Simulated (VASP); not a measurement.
# Pt (Fm-3m) in VASP: notebook, part 2 of 2

VASP 6.6.1.

### 3 Single point, LDA

File INCAR:

```
SYSTEM = Pt
ALGO = Normal
EDIFF = 1E-6
ENCUT = 500
GGA_COMPAT = .FALSE.
ISIF = 2
ISMEAR = 0
LASPH = .TRUE.
LCHARG = .FALSE.
LREAL = .FALSE.
LWAVE = .FALSE.
NBANDS = 11
NELM = 120
PREC = Accurate
SIGMA = 0.1
```

File KPOINTS:

```
k-points
0
G
  8 8 8
  0 0 0
```

File POSCAR:

```
Pt
1.0
    0.0000000000      1.9456504816      1.9456504816
    1.9456504816      0.0000000000      1.9456504816
    1.9456504816      1.9456504816      0.0000000000
Pt
1
Direct
    0.0000000000      0.0000000000      0.0000000000
```

Potentials or basis: VASP PAW LDA potentials, release 64 (Pt).

Launch:

```sh
$ cat potpaw_LDA.64/Pt/POTCAR > POTCAR
$ mpirun -np 1 vasp_std > vasp.out
```

OUTCAR:

```text
SYSTEM = Pt
   EDIFF = 1E-6
   ENCUT = 500
   ISIF = 2
   ISMEAR = 0
   LASPH = .TRUE.
   LREAL = .FALSE.
   NELM = 120
   PREC = Accurate

 ion  position               nearest neighbor table
   1  0.000  0.000  0.000-

  LATTYP: Found a face centered cubic cell.
 ALAT       =     3.8913009632

  Lattice vectors:

 A1 = (   0.0000000000,   1.9456504816,   1.9456504816)
 A2 = (   1.9456504816,   0.0000000000,   1.9456504816)
 A3 = (   1.9456504816,   1.9456504816,   0.0000000000)

Analysis of symmetry for initial positions (statically):
=====================================================================
 Subroutine PRICEL returns:
 Original cell was already a primitive cell.

 Routine SETGRP: Setting up the symmetry group for a
 face centered cubic supercell.

 Subroutine GETGRP returns: Found 48 space group operations
 (whereof 48 operations were pure point group operations)
 out of a pool of 48 trial point group operations.

The static configuration has the point symmetry O_h .

Analysis of symmetry for dynamics (positions and initial velocities):
[... 164 lines left out ...]
 k-point     1 :       0.0000    0.0000    0.0000
  band No.  band energies     occupation
      1       1.0933      2.00000
      2       7.6109      2.00000
      3       7.6109      2.00000
      4       7.6109      2.00000
      5       9.8831      2.00000
      6       9.8831      2.00000
      7      26.1609      0.00000
      8      31.2139      0.00000
      9      31.2139      0.00000
     10      31.2139      0.00000
     11      36.7623      0.00000
[... 309 lines left out ...]
 k-point    24 :      -0.3750    0.2500    0.1250
  band No.  band energies     occupation
      1       5.2956      2.00000
      2       6.5567      2.00000
      3       7.9804      2.00000
      4       8.7690      2.00000
      5      11.3702      1.98385
      6      16.0865      0.00000
      7      17.2302      0.00000
      8      26.5260      0.00000
      9      26.8247      0.00000
     10      30.8462      0.00000
     11      38.0369      0.00000

 [... further k-points ...]

------------------------ aborting loop because EDIFF is reached ----------------------------------------

  FORCE on cell =-STRESS in cart. coord.  units (eV):
  Direction    XX          YY          ZZ          XY          YZ          ZX
  --------------------------------------------------------------------------------------
  -------------------------------------------------------------------------------------
  Total        0.0676714      0.0676714      0.0676714      0.0000000      0.0000000      0.0000000
  in kB        7.3602323      7.3602323      7.3602323      0.0000000      0.0000000      0.0000000
  external PRESSURE =       7.3602323 kB  Pullay stress =       0.0000000 kB

 VOLUME and BASIS-vectors are now :
 -----------------------------------------------------------------------------
  energy-cutoff  :      500.00
  volume of cell :       14.73
      direct lattice vectors                 reciprocal lattice vectors
     0.000000000  1.945650482  1.945650482    -0.256983464  0.256983464  0.256983464
     1.945650482  0.000000000  1.945650482     0.256983464 -0.256983464  0.256983464
     1.945650482  1.945650482  0.000000000     0.256983464  0.256983464 -0.256983464

 POSITION                                       TOTAL-FORCE (eV/Angst)
 -----------------------------------------------------------------------------------
      0.00000      0.00000      0.00000        -0.000000     -0.000000     -0.000000
 -----------------------------------------------------------------------------------
    total drift:                                0.000000     -0.000000     -0.000000

  FREE ENERGIE OF THE ION-ELECTRON SYSTEM (eV)
  ---------------------------------------------------
  free  energy   TOTEN  =        -7.4978162128 eV

  energy  without entropy=       -7.4891986321  energy(sigma->0) =       -7.49350742
```

OSZICAR:

```text
N       E                     dE             d eps       ncg     rms          rms(c)
DAV:   1     0.388639744269E+02    0.38864E+02   -0.51719E+03   654   0.821E+02
DAV:   2    -0.728279259019E+01   -0.46147E+02   -0.44616E+02   737   0.178E+02
DAV:   3    -0.794980357159E+01   -0.66701E+00   -0.65680E+00   742   0.203E+01
DAV:   4    -0.795211047597E+01   -0.23069E-02   -0.23068E-02   742   0.141E+00
DAV:   5    -0.795212787658E+01   -0.17401E-04   -0.17401E-04   746   0.112E-01    0.141E+01
DAV:   6    -0.755330617313E+01    0.39882E+00   -0.86356E-01   692   0.746E+00    0.721E+00
DAV:   7    -0.750279018414E+01    0.50516E-01   -0.16301E-01   746   0.314E+00    0.255E+00
DAV:   8    -0.749805338547E+01    0.47368E-02   -0.63205E-03   695   0.759E-01    0.648E-01
DAV:   9    -0.749781236417E+01    0.24102E-03   -0.12476E-04   716   0.108E-01    0.217E-02
DAV:  10    -0.749781610642E+01   -0.37422E-05   -0.24896E-06   739   0.109E-02    0.275E-03
DAV:  11    -0.749781621281E+01   -0.10640E-06   -0.55150E-08   394   0.202E-03
   1 F= -.74978162E+01 E0= -.74935074E+01  d E =-.861758E-02
```

It took 7.4 s on 1 thread of Intel Xeon (Emerald Rapids), shared host; peak memory 0.12 GiB.

What came out:

| Item | Value |
| --- | --- |
| Free energy | -7.4978 eV |
| Pressure | 0.7 GPa |
| Band gap on the k mesh | zero (bands 5 and 6 overlap by 2.31 eV) |

Levels at points of the mesh, in eV from the Fermi level:
| k point | band 3 | band 4 | band 5 | band 6 | band 7 | band 8 |
| --- | --- | --- | --- | --- | --- | --- |
| (0.00, 0.00, 0.00) | -3.93 | -3.93 | -1.66 | -1.66 | 14.62 | 19.67 |
| (0.50, 0.00, 0.00) | -3.99 | -0.51 | 0.08 | 0.08 | 6.05 | 14.20 |
| (0.50, 0.50, 0.00) | 0.06 | 0.54 | 0.54 | 1.78 | 9.17 | 11.47 |

Caveat: spin-orbit coupling is left out, which moves the levels of the heavy elements.

### 4 Single point, LDA

This run uses another cell than the first one, of 14.79 Å³/atom.

File INCAR:

```
PREC     = Accurate       # precision mode
ENCUT    = 500            # plane-wave cutoff, eV
EDIFF    = 1E-6           # SCF threshold, eV
ISMEAR   = -1             # smearing method
SIGMA    = 0.15           # smearing width, eV
LREAL    = False          # projectors in reciprocal space
LASPH    = True           # aspherical terms in the spheres
NELM     = 120            # most SCF steps
ALGO     = Normal         # electronic algorithm
ISIF     = 2              # what is computed and relaxed
LWAVE    = False          # write WAVECAR
LCHARG   = False          # write CHGCAR
GGA      = CA             # functional
NBANDS   = 11             # bands
GGA_COMPAT= False
```

File KPOINTS:

```
regular mesh
0
Gamma
  16 16 16
```

File POSCAR:

```
Pt
1.0
    0.0000000000      1.9484567945      1.9484567945
    1.9484567945      0.0000000000      1.9484567945
    1.9484567945      1.9484567945      0.0000000000
Pt
1
Direct
    0.0000000000      0.0000000000      0.0000000000
```

Launch:

```sh
$ cat potpaw_LDA.64/Pt/POTCAR > POTCAR
$ mpirun -np 1 vasp_std > vasp.out
```

Run time: 16 s. Hardware: 1 thread of Intel Xeon 8481C, shared host; peak memory 0.14 GiB.

Results (log left out):

- Free energy: -7.5663 eV
- Pressure: 0.8 GPa
- Band gap on the k mesh: zero (bands 5 and 6 overlap by 2.30 eV)

Levels at points of the mesh, in eV from the Fermi level:
| k point | band 1 | band 2 | band 3 | band 4 | band 5 | band 6 | band 7 | band 8 | band 9 | band 10 |
| --- | --- | --- | --- | --- | --- | --- | --- | --- | --- | --- |
| (0.00, 0.00, 0.00) | -10.48 | -3.95 | -3.95 | -3.95 | -1.69 | -1.69 | 14.55 | 19.58 | 19.58 | 19.58 |
| (0.50, 0.00, 0.00) | -7.58 | -4.01 | -4.01 | -0.58 | 0.03 | 0.03 | 5.96 | 14.12 | 19.01 | 19.01 |
| (0.50, 0.50, 0.00) | -7.33 | -6.87 | 0.01 | 0.50 | 0.50 | 1.71 | 9.06 | 11.38 | 11.38 | 20.42 |

Caveat: spin-orbit coupling is left out, which moves the levels of the heavy elements.

### 5 Summary

```tsv
cell	k mesh	smearing	gap on the mesh (eV)	pressure (GPa)
a = 2.753 Å, angles 60.0°, 1 atom	14 × 14 × 14	gaussian 0.1 eV	none	0.8
a = 2.752 Å, angles 60.0°, 1 atom	8 × 8 × 8	gaussian 0.1 eV	none	0.7
a = 2.756 Å, angles 60.0°, 1 atom	16 × 16 × 16	fermi-dirac 0.15 eV	none	0.8
```

Alike in all rows: task single point; level LDA; potentials or basis VASP PAW LDA potentials, release 64 (Pt); no spin polarisation; cutoff (eV) 500.

Caveats: spin-orbit coupling is left out, which moves the levels of the heavy elements.

Absolute energies hang on the potentials; compare differences alone.
